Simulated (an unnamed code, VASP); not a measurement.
**CsSnBr3: VASP beside the unnamed code**

Contents of POSCAR:

```
CsSnBr3
1.0
    5.8410917391      0.0000000000      0.0000000000
    0.0000000000      5.8410917391      0.0000000000
    0.0000000000      0.0000000000      5.8410917391
Cs Sn Br
1 1 3
Direct
    0.0000000000      0.0000000000      0.0000000000
    0.5000000000      0.5000000000      0.5000000000
    0.5000000000      0.0000000000      0.5000000000
    0.5000000000      0.5000000000      0.0000000000
    0.0000000000      0.5000000000      0.5000000000
```

File INCAR.step1:

```
SYSTEM = CsSnBr3
ALGO = Normal
EDIFF = 1E-5
ENCUT = 550
GGA = PE
GGA_COMPAT = .False.
ISMEAR = 0
LASPH = .True.
LCHARG = .False.
LREAL = .False.
LWAVE = .True.
NBANDS = 30
NELM = 120
PREC = Accurate
SIGMA = 0.01
```

The input INCAR.step2:

```
SYSTEM = CsSnBr3
ALGO = Normal
EDIFF = 1E-6
ENCUT = 550
GGA_COMPAT = .False.
ISIF = 2
ISMEAR = 0
ISTART = 1
LASPH = .True.
LCHARG = .True.
LELF = .True.
LMIXTAU = .True.
LREAL = .False.
LVHAR = .True.
LWAVE = .False.
METAGGA = R2SCAN
NBANDS = 30
NELM = 120
PREC = Accurate
SIGMA = 0.01
```

The input KPOINTS:

```
k-points
0
Gamma
  4 4 4
  0 0 0
```

Input for the unnamed code:

```yaml
crystal:
  lattice:
    - [5.8410917391, 0.0, 0.0]
    - [0.0, 5.8410917391, 0.0]
    - [0.0, 0.0, 5.8410917391]
  atoms:
    - { symbol: Cs, position: [0.0, 0.0, 0.0] }
    - { symbol: Sn, position: [0.5, 0.5, 0.5] }
    - { symbol: Br, position: [0.5, 0.0, 0.5] }
    - { symbol: Br, position: [0.5, 0.5, 0.0] }
    - { symbol: Br, position: [0.0, 0.5, 0.5] }
kpoints:
  mp_grid: { grid: [4, 4, 4] }
  band_path:
    path: [[0.0, 0.0, 0.0], [0.0, 0.5, 0.0], [0.5, 0.5, 0.0], [0.5, 0.5, 0.5]]
    npoints: 1
hamiltonian:
  xc: r2scan
scf:
  occupations: { method: fixed }
  n_extra_bands: 5
output:
  forces: true
  stress: true
  eigenvalues: true
  write_density: true
  write_potential: true
  elf: true
  volumetric_format: npy
```

Alike in both runs: task single point; functional r2SCAN; k mesh 4 × 4 × 4; no spin polarisation.

|  | VASP | unnamed code |
| --- | --- | --- |
| version | VASP 6.6.1 | unnamed code |
| potentials or method | VASP PAW PBE potentials, release 64 (Cs_sv, Sn_d, Br) | plane waves, PAW |
| plane-wave cutoff (eV) | 550 | 500 |
| occupations | gaussian, width 0.01 eV | fixed |
| valence electrons in the cell | 44 | 44 |

The unnamed code gave:

```
gap on the k mesh at the Fermi level (eV) : 0.68
pressure (GPa)                            : 0.0
```

Problem. Which values does VASP return?

Solution. gap on the k mesh at the Fermi level (eV): 0.69; pressure (GPa): 0.0.

VASP's potentials were made for PBE, not for r2SCAN.

Neither program's run includes spin-orbit coupling.

Cost of the runs:

- unnamed code: 3.4 s of wall time on 4 threads of an Arm Neoverse V2, started by `dft run input.yaml --threads 4 --pin off --max-ram 4608MiB --backend cpu --events-out ev --progress --plain --runs-dir out`.

Each time is that of a single run on a host shared with other jobs, which can slow it. A time includes anything else that the run computed. The unnamed code was a development build.
